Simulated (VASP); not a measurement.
Input of a VASP 6.6.1 run:

File INCAR:

```
SYSTEM = GaP
  PREC = Accurate
  ENCUT = 500
  EDIFF = 1E-8
  ISMEAR = 0
  SIGMA = 0.01
  LREAL = .FALSE.
  LASPH = .TRUE.
  NELM = 120
  ALGO = Normal
  ISIF = 2
  LWAVE = .FALSE.
  LCHARG = .TRUE.
  GGA = PE
  IBRION = 8
  NSW = 1
  GGA_COMPAT = .FALSE.
```

File KPOINTS:

```
Automatic mesh
0
G
  8 8 8
  0 0 0
```

File POSCAR:

```
GaP
1.0
    0.0000000000      2.7532528528      2.7532528528
    2.7532528528      0.0000000000      2.7532528528
    2.7532528528      2.7532528528      0.0000000000
Ga P
1 1
Direct
    0.0000000000      0.0000000000      0.0000000000
    0.7500000000      0.7500000000      0.7500000000
```

Potentials or basis: VASP PAW PBE potentials, release 64 (Ga_d, P).

Run with:

```bash
$ cat potpaw_PBE.64/Ga_d/POTCAR potpaw_PBE.64/P/POTCAR > POTCAR
$ mpirun -np 1 vasp_std > vasp.out
```

Question: Predict the highest phonon frequency at Γ, LO-TO splitting left out.

Answer: 344 cm⁻¹.

Phonon frequencies in cm⁻¹ (negative: imaginary):
| q point | frequencies |
| --- | --- |
| (0.000, 0.000, 0.000) | 0 0 0 344 344 344 |

The PBE phonon run behind this took 3.6 min (wall time) on one MPI rank of Intel Xeon 8481C. The host was shared with other jobs, which can slow a run.
